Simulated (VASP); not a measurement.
# NaF (R-3m) in VASP: notebook

NaF is run at these levels: PBEsol; tasks: relaxation of the atoms.

Program: VASP 6.6.1. These are calculated values, not measurements. Logs are shortened: lines on timing, memory, paths and dates and some standing lists are left out, and cuts for length are marked.

## 1. The cell of the first run

Symmetry: R-3m, No. 166, trigonal system. The conventional cell has a = 3.266 Å, b = 3.266 Å, c = 8.060 Å, α = 90.00°, β = 90.00°, γ = 120.00°. Na (site symmetry -3m) has 6 F at 2.32 Å within 3.1 Å. F (site symmetry -3m) has 6 Na at 2.32 Å within 3.1 Å.

## 2. Relaxation of the atoms, PBEsol (equal xy, yz and zx engineering shears of +0.5 %)

Input file INCAR:

```
SYSTEM = NaF
PREC     = Accurate       ! precision mode
ENCUT    = 520            ! plane-wave cutoff, eV
EDIFF    = 1E-6           ! SCF threshold, eV
ISMEAR   = 0              ! smearing method
SIGMA    = 0.01           ! smearing width, eV
LREAL    = .FALSE.        ! projectors in reciprocal space
LASPH    = .TRUE.         ! aspherical terms in the spheres
NELM     = 60             ! most SCF steps
ALGO     = Normal         ! electronic algorithm
ISIF     = 2              ! what is computed and relaxed
LWAVE    = .FALSE.        ! write WAVECAR
LCHARG   = .FALSE.        ! write CHGCAR
GGA      = PS             ! functional
IBRION   = 2              ! ionic algorithm
NSW      = 50             ! ionic steps
EDIFFG   = -0.002         ! ionic threshold
```

Input file KPOINTS:

```
regular mesh
0
G
  10 10 10
  0 0 0
```

Input file POSCAR:

```
NaF
1.0
    0.0115754907      2.3208858790      2.3208858790
    2.3208858790      0.0115754907      2.3208858790
    2.3208858790      2.3208858790      0.0115754907
Na F
1 1
Direct
    0.0000000000      0.0000000000      0.0000000000
    0.5000000000      0.5000000000      0.5000000000
```

Potentials or basis: VASP PAW PBE potentials, release 64 (Na_pv, F).

Run with:

```sh
$ cat potpaw_PBE.64/Na_pv/POTCAR potpaw_PBE.64/F/POTCAR > POTCAR
$ mpirun -np 1 vasp_std > vasp.out
```

OUTCAR:

```text
SYSTEM = NaF
   PREC = Accurate
   ENCUT = 520
   EDIFF = 1E-6
   ISMEAR = 0
   LREAL = .FALSE.
   LASPH = .TRUE.
   NELM = 60
   ISIF = 2
   GGA = PS
   IBRION = 2
   NSW = 50
   EDIFFG = -0.002

 ion  position               nearest neighbor table
   1  0.000  0.000  0.000-   2 2.32   2 2.32   2 2.32   2 2.32   2 2.32   2 2.32
   2  0.500  0.500  0.500-   1 2.32   1 2.32   1 2.32   1 2.32   1 2.32   1 2.32

  LATTYP: Found a trigonal (rhomboedric) cell.
 ALAT       =     3.2822486985
 COS(alpha) =     0.5049812504

  Lattice vectors:

 A1 = (   0.0115754907,   2.3208858790,   2.3208858790)
 A2 = (   2.3208858790,   0.0115754907,   2.3208858790)
 A3 = (   2.3208858790,   2.3208858790,   0.0115754907)

Analysis of symmetry for initial positions (statically):
=====================================================================
 Subroutine PRICEL returns:
 Original cell was already a primitive cell.

 Routine SETGRP: Setting up the symmetry group for a
 trigonal (rhombohedral) supercell.

 Subroutine GETGRP returns: Found 12 space group operations
 (whereof 12 operations were pure point group operations)
 out of a pool of 12 trial point group operations.

The static configuration has the point symmetry D_3d.

Analysis of symmetry for dynamics (positions and initial velocities):
=====================================================================
 Subroutine PRICEL returns:
 Original cell was already a primitive cell.

 Routine SETGRP: Setting up the symmetry group for a
 trigonal (rhombohedral) supercell.

 Subroutine GETGRP returns: Found 12 space group operations
 (whereof 12 operations were pure point group operations)
 out of a pool of 12 trial point group operations.

The dynamic configuration has the point symmetry D_3d.

 Subroutine INISYM returns: Found 12 space group operations
 (whereof 12 operations are pure point group operations),
 and found     1 'primitive' translations

----------------------------------------------------------------------------------------

                                     Primitive cell

  volume of cell :      24.8159

  direct lattice vectors                    reciprocal lattice vectors
     0.011575491  2.320885879  2.320885879    -0.217053447  0.215976259  0.215976259
     2.320885879  0.011575491  2.320885879     0.215976259 -0.217053447  0.215976259
     2.320885879  2.320885879  0.011575491     0.215976259  0.215976259 -0.217053447

  length of vectors
     3.282248698  3.282248698  3.282248698     0.374704801  0.374704801  0.374704801

  position of ions in fractional coordinates (direct lattice)
     0.000000000  0.000000000  0.000000000
     0.500000000  0.500000000  0.500000000

  ion indices of the primitive-cell ions
   primitive index   ion index
                 1           1
                 2           2

----------------------------------------------------------------------------------------

 KPOINTS: regular mesh

Automatic generation of k-mesh.
 Grid dimensions read from file:
 generate k-points for:   10   10   10

 Generating k-lattice:

  Cartesian coordinates                     Fractional coordinates (reciprocal lattice)
    -0.021705345  0.021597626  0.021597626     0.100000000  0.000000000 -0.000000000
     0.021597626 -0.021705345  0.021597626     0.000000000  0.100000000 -0.000000000
     0.021597626  0.021597626 -0.021705345     0.000000000  0.000000000  0.100000000

  Length of vectors
     0.037470480  0.037470480  0.037470480

  Shift w.r.t. Gamma in fractional coordinates (k-lattice)
     0.000000000  0.000000000  0.000000000

 Subroutine IBZKPT returns following result:
 ===========================================

 Found    116 irreducible k-points:

 Following reciprocal coordinates:
            Coordinates               Weight
  0.000000  0.000000  0.000000      1.000000
  0.100000  0.000000  0.000000      6.000000
  0.200000  0.000000  0.000000      6.000000
  0.300000  0.000000 -0.000000      6.000000
  0.400000 -0.000000 -0.000000      6.000000
  0.500000 -0.000000 -0.000000      3.000000
[... 16 lines left out ...]
  0.300000  0.300000 -0.000000      6.000000
  0.400000  0.300000 -0.000000     12.000000
 [... further k-points ...]
   k-points           NKPTS =    116   k-points in BZ     NKDIM =    116   number of bands    NBANDS=     11
   number of dos      NEDOS =    301   number of ions     NIONS =      2
   total plane-waves  NPLWV =  13824
   dimension x,y,z NGX =    24 NGY =   24 NGZ =   24
   dimension x,y,z NGXF=    48 NGYF=   48 NGZF=   48
   ions per type =               1   1
   NGX,Y,Z   is equivalent  to a cutoff of  12.16, 12.16, 12.16 a.u.
   NGXF,Y,Z  is equivalent  to a cutoff of  24.31, 24.31, 24.31 a.u.
 SYSTEM =  NaF
   PREC   = accura    normal or accurate (medium, high low for compatibility)
   ISTART =      0    job   : 0-new  1-cont  2-samecut
   ICHARG =      2    charge: 1-file 2-atom 10-const
   ISPIN  =      1    spin polarized calculation?
   LNONCOLLINEAR =      F non collinear calculations
   LSORBIT =      F    spin-orbit coupling
   LASPH  =      T    aspherical Exc in radial PAW
   ENCUT  =  520.0 eV  38.22 Ry    6.18 a.u.   6.10  6.10  6.10*2*pi/ulx,y,z
   NELM   =     60;   NELMIN=  2; NELMDL= -5     # of ELM steps
   EDIFF  = 0.1E-05   stopping-criterion for ELM
   LREAL  =      F    real-space projection
   EDIFFG = -.2E-02   stopping-criterion for IOM
   NSW    =     50    number of steps for IOM
   IBRION =      2    ionic relax: 0-MD 1-quasi-New 2-CG
   NFREE  =      1    steps in history (QN), initial steepest desc. (CG)
   ISIF   =      2    stress and relaxation
   ISYM   =      2    0-nonsym 1-usesym 2-fastsym
   POTIM  = 0.5000    time-step for ionic-motion
   TEBEG  =    0.0;   TEEND  =   0.0 temperature during run
   PSTRESS=    0.0 pullay stress
   NELECT =      14.0000    total number of electrons
   NUPDOWN=      -1.0000    fix difference up-down
   EMIN   =  10.00;   EMAX   =-10.00  energy-range for DOS
   EFERMI =   0.00;   METHOD = LEGACY
   ISMEAR =     0;   SIGMA  =   0.01  broadening in eV -4-tet -1-fermi 0-gaus
   EFERMI_NEDOS =   21; number of points for ismear=-14 and -15
   IALGO  =     38    algorithm
   IMIX   =      4    mixing-type and parameters
     AMIX     =   0.40;   BMIX     =  1.00
     AMIX_MAG =   1.60;   BMIX_MAG =  1.00
  volume/ion in A,a.u.               =      12.41        83.73
  Fermi-wavevector in a.u.,A,eV,Ry     =   1.352719  2.556268 24.896591  1.829848
  Thomas-Fermi vector in A             =   2.480034
   LORBIT       =      0    0 simple, 1 ext, 2 COOP (PROOUT), +10 PAW based schemes
   GGA     = PS    functional components
   LHFCALC =     F    Hartree Fock is set to
   AEXX    =    0.0000 exact exchange contribution
   IVDW    =     0    specifies the selected vdW correction
   LEPSILON=     F    determine dielectric tensor
   LRPA    =     F    only Hartree local field effects (RPA)
 conjugate gradient relaxation of ions
 non-spin polarized calculation
 Gauss-broadening in eV      SIGMA  =   0.01
  energy-cutoff  :      520.00
  volume of cell :       24.82
 maximum number of plane-waves:       682
   NGX = 13   NGY = 13   NGZ = 13

 number of electron      13.9999984 magnetization

 Free energy of the ion-electron system (eV)
  ---------------------------------------------------
  ext. energy  EPLUGINS =         0.00000000
  ---------------------------------------------------
  free energy    TOTEN  =        -8.76859371 eV

  energy without entropy =       -8.76859371  energy(sigma->0) =       -8.76859371

 E-fermi :  -2.0550     XC(G=0):  -9.3465

 val. band max:       -2.1585701794   @ k =   0.0000   0.0000   0.0000
 cond. band min:       4.0077516310   @ k =   0.0000   0.0000   0.0000
 fundamental gap:      6.1663218105
 Fermi energy:        -2.0550492710

 k-point     1 :       0.0000    0.0000    0.0000
  band No.  band energies     occupation
      1     -21.2264      2.00000
      2     -20.9283      2.00000
      3     -20.9283      2.00000
      4     -20.9273      2.00000
      5      -2.1792      2.00000
      6      -2.1586      2.00000
      7      -2.1586      2.00000
      8       4.0078      0.00000
      9      16.5722      0.00000
     10      16.7566      0.00000
     11      16.7566      0.00000

 k-point     2 :       0.1000    0.0000    0.0000
  band No.  band energies     occupation
      1     -21.3617      2.00000
      2     -20.9296      2.00000
      3     -20.9286      2.00000
      4     -20.7797      2.00000
      5      -2.3640      2.00000
      6      -2.2021      2.00000
      7      -2.1843      2.00000
      8       4.3704      0.00000
      9      15.3990      0.00000
     10      16.7522      0.00000
     11      16.9123      0.00000

 k-point     3 :       0.2000    0.0000    0.0000
  band No.  band energies     occupation
      1     -21.5516      2.00000
      2     -20.9329      2.00000
      3     -20.9317      2.00000
      4     -20.5535      2.00000
      5      -2.8289      2.00000
      6      -2.2682      2.00000
      7      -2.2509      2.00000
      8       5.2996      0.00000
      9      13.6226      0.00000
     10      17.1502      0.00000
     11      17.3010      0.00000

 k-point     4 :       0.3000    0.0000   -0.0000
  band No.  band energies     occupation
      1     -21.7039      2.00000
      2     -20.9371      2.00000
      3     -20.9354      2.00000
      4     -20.3557      2.00000
      5      -3.3159      2.00000
      6      -2.3485      2.00000
      7      -2.3321      2.00000
      8       6.5093      0.00000
      9      12.1215      0.00000
     10      17.5567      0.00000
     11      17.6847      0.00000

 k-point     5 :       0.4000   -0.0000   -0.0000
  band No.  band energies     occupation
      1     -21.8001      2.00000
      2     -20.9404      2.00000
      3     -20.9385      2.00000
      4     -20.2225      2.00000
      5      -3.6635      2.00000
      6      -2.4124      2.00000
      7      -2.3967      2.00000
      8       7.7363      0.00000
      9      10.8942      0.00000
     10      17.7396      0.00000
     11      17.8446      0.00000
[... 211 lines left out ...]
 k-point    21 :      -0.3000    0.2000   -0.0000
  band No.  band energies     occupation
      1     -21.6940      2.00000
      2     -20.9846      2.00000
      3     -20.9403      2.00000
      4     -20.3072      2.00000
      5      -3.4337      2.00000
      6      -2.6927      2.00000
      7      -2.4283      2.00000
      8       8.1296      0.00000
      9      11.3884      0.00000
     10      15.1240      0.00000
     11      18.1719      0.00000

 k-point    22 :      -0.2000    0.2000    0.0000
  band No.  band energies     occupation
      1     -21.6652      2.00000
      2     -20.9698      2.00000
      3     -20.9332      2.00000
      4     -20.3697      2.00000
      5      -3.2593      2.00000
      6      -2.5386      2.00000
      7      -2.3590      2.00000
      8       6.9447      0.00000
      9      12.1904      0.00000
     10      15.7946      0.00000
     11      18.7598      0.00000

 k-point    23 :       0.3000    0.3000   -0.0000
  band No.  band energies     occupation
      1     -21.4901      2.00000
      2     -20.9639      2.00000
      3     -20.9639      2.00000
      4     -20.5545      2.00000
      5      -3.2541      2.00000
      6      -2.4547      2.00000
      7      -2.4358      2.00000
      8       7.2879      0.00000
      9      12.0339      0.00000
     10      15.6129      0.00000
     11      17.1920      0.00000

 k-point    24 :       0.4000    0.3000   -0.0000
  band No.  band energies     occupation
      1     -21.4617      2.00000
      2     -20.9780      2.00000
      3     -20.9693      2.00000
      4     -20.5655      2.00000
      5      -3.3667      2.00000
      6      -2.5471      2.00000
      7      -2.5078      2.00000
      8       8.2905      0.00000
      9      11.4944      0.00000
     10      14.4788      0.00000
     11      17.3218      0.00000

 [... further k-points ...]

------------------------ aborting loop because EDIFF is reached ----------------------------------------

  FORCE on cell =-STRESS in cart. coord.  units (eV):
  Direction    XX          YY          ZZ          XY          YZ          ZX
  --------------------------------------------------------------------------------------
  -------------------------------------------------------------------------------------
  Total       -0.0175761     -0.0175761     -0.0175761     -0.0210865     -0.0210865     -0.0210865
  in kB       -1.1347577     -1.1347577     -1.1347577     -1.3613985     -1.3613985     -1.3613985
  external PRESSURE =      -1.1347577 kB  Pullay stress =       0.0000000 kB

 VOLUME and BASIS-vectors are now :
 -----------------------------------------------------------------------------
  energy-cutoff  :      520.00
  volume of cell :       24.82
      direct lattice vectors                 reciprocal lattice vectors
     0.011575491  2.320885879  2.320885879    -0.217053447  0.215976259  0.215976259
     2.320885879  0.011575491  2.320885879     0.215976259 -0.217053447  0.215976259
     2.320885879  2.320885879  0.011575491     0.215976259  0.215976259 -0.217053447

 POSITION                                       TOTAL-FORCE (eV/Angst)
 -----------------------------------------------------------------------------------
      0.00000      0.00000      0.00000         0.000000     -0.000000     -0.000000
      2.32667      2.32667      2.32667        -0.000000      0.000000      0.000000
 -----------------------------------------------------------------------------------
    total drift:                                0.000000     -0.000000      0.000000

  FREE ENERGIE OF THE ION-ELECTRON SYSTEM (eV)
  ---------------------------------------------------
  free  energy   TOTEN  =        -8.7685937082 eV

  energy  without entropy=       -8.7685937082  energy(sigma->0) =       -8.76859371

 reached required accuracy - stopping structural energy minimisation
```

Run time: 17 s. Hardware: 1 thread of Intel Xeon 8481C, shared host; peak memory 0.15 GiB.

Results:

```
Free energy             : -8.7686 eV
Pressure after relaxing : -0.1 GPa
Band gap on the k mesh  : 6.17 eV
```

Stress tensor (GPa, compression positive):
```
-0.11 -0.14 -0.14
-0.14 -0.11 -0.14
-0.14 -0.14 -0.11
```

Final structure:
```xyz
2
Lattice="0.0116 2.3209 2.3209 2.3209 0.0116 2.3209 2.3209 2.3209 0.0116" Properties=species:S:1:pos:R:3 pbc="T T T"
Na    0.0000    0.0000    0.0000
F     2.3267    2.3267    2.3267
```

Levels at points of the mesh, in eV from the valence-band top:
| k point | band 3 | band 4 | band 5 | band 6 | band 7 | band 8 | band 9 | band 10 | band 11 |
| --- | --- | --- | --- | --- | --- | --- | --- | --- | --- |
| (0.00, 0.00, 0.00) | -18.77 | -18.77 | -0.02 | 0.00 | 0.00 | 6.17 | 18.73 | 18.92 | 18.92 |
| (0.50, 0.00, 0.00) | -18.78 | -18.02 | -1.63 | -0.28 | -0.26 | 10.61 | 12.37 | 19.92 | 20.02 |
| (0.50, 0.50, 0.00) | -18.82 | -18.81 | -1.31 | -0.43 | -0.41 | 12.99 | 13.09 | 13.55 | 19.61 |
| (0.50, 0.50, 0.50) | -18.78 | -18.01 | -1.64 | -0.25 | -0.25 | 10.61 | 12.29 | 20.08 | 20.08 |

Caveat: the cell differs from its parent crystal (equal xy, yz and zx engineering shears of +0.5 %); the PAW data sets were made with another functional, which shifts forces and pressure a little.

## 3. Relaxation of the atoms, PBEsol (equal xy, yz and zx engineering shears of +0.5 %)

Input file INCAR:

```
PREC = Accurate
ENCUT = 520
EDIFF = 1E-6
ISMEAR = 0
SIGMA = 0.01
LREAL = F
LASPH = T
NELM = 100
ALGO = Normal
ISIF = 2
LWAVE = F
LCHARG = F
GGA = PS
IBRION = 2
NSW = 50
EDIFFG = -0.002
```

Input file KPOINTS:

```
regular mesh
0
Gamma
  10 10 10
```

POSCAR is that of step 2.

Potentials or basis: VASP PAW PBE potentials, release 64 (Na_pv, F).

Run with:

```sh
$ cat potpaw_PBE.64/Na_pv/POTCAR potpaw_PBE.64/F/POTCAR > POTCAR
$ mpirun -np 1 vasp_std > vasp.out
```

Wall time 18 s (1 thread of Intel Xeon 8481C, shared host); peak memory 0.15 GiB.

Results (log left out):

```
Free energy             : -8.7686 eV
Pressure after relaxing : -0.1 GPa
Band gap on the k mesh  : 6.17 eV
```

Stress tensor (GPa, compression positive):
```
-0.11 -0.14 -0.14
-0.14 -0.11 -0.14
-0.14 -0.14 -0.11
```

Final structure:
```
Na F
1.0
     0.01158    2.32089    2.32089
     2.32089    0.01158    2.32089
     2.32089    2.32089    0.01158
Na F
1 1
Direct
  0.00000 0.00000 0.00000
  0.50000 0.50000 0.50000
```

Levels at points of the mesh, in eV from the valence-band top:
```tsv
k point	band 5	band 6	band 7	band 8	band 9	band 10
(0.00, 0.00, 0.00)	-0.02	0.00	0.00	6.17	18.73	18.92
(0.50, 0.00, 0.00)	-1.63	-0.28	-0.26	10.61	12.37	19.92
(0.50, 0.50, 0.00)	-1.31	-0.43	-0.41	12.99	13.09	13.55
(0.50, 0.50, 0.50)	-1.64	-0.25	-0.25	10.61	12.29	20.08
```

Caveat: the cell differs from its parent crystal (equal xy, yz and zx engineering shears of +0.5 %); the PAW data sets were made with another functional, which shifts forces and pressure a little. A k mesh can miss the band edges.
